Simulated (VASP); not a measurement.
Set up this calculation in VASP 6.6.1, as the native input.

- Task: single point
- Functional: PBEsol
- Potentials or basis: VASP PAW PBE potentials, release 64 (Ag)
- Cutoff: 520 eV
- k mesh: 22 × 22 × 14
- Occupations: gaussian, width 0.15 eV
- Spin: no spin polarisation
- Dipole correction: no
- Further INCAR settings: ALGO = Fast; EDIFF = 1e-06; NBANDS = 18

The structure of Ag lies in POSCAR:

```
Ag
1.0
   -1.6125573273      1.6125573273      1.6125573273
    1.6125573273     -1.6125573273      1.6125573273
    3.2251146547      3.2251146547      0.0000000000
Ag
2
Direct
    0.0328875183     -0.0328875183      0.0000000000
    0.4671124817      0.5328875183      0.5000000000
```

These files were run (other wordings do the same):

INCAR

```
PREC     = Accurate       # precision mode
ENCUT    = 520            # plane-wave cutoff, eV
EDIFF    = 1E-6           # SCF threshold, eV
ISMEAR   = 0              # smearing method
SIGMA    = 0.15           # smearing width, eV
LREAL    = F              # projectors in reciprocal space
LASPH    = T              # aspherical terms in the spheres
NELM     = 80             # most SCF steps
ALGO     = Fast           # electronic algorithm
ISIF     = 2              # what is computed and relaxed
LWAVE    = F              # write WAVECAR
LCHARG   = F              # write CHGCAR
GGA      = PS             # functional
NBANDS   = 18             # bands
```

KPOINTS

```
regular mesh
0
Gamma
  22 22 14
```

Potentials or basis: VASP PAW PBE potentials, release 64 (Ag).

The run is started by

```sh
$ cat potpaw_PBE.64/Ag/POTCAR > POTCAR
$ mpirun -np 1 vasp_std > vasp.out
```

Results of the run:

```
Pressure               : -0.2 GPa
Largest force          : 0.011 eV/Å
Band gap on the k mesh : zero (bands 11 and 12 overlap by 7.75 eV)
```

Caveat: the PAW data sets were made with another functional, which shifts forces and pressure a little.

Run time: 7.7 min on 1 thread of Intel(R) Xeon(R) Platinum 8259CL CPU @ 2.50GHz (Skylake/Cascade Lake), on a shared host, peak memory 0.59 GiB.
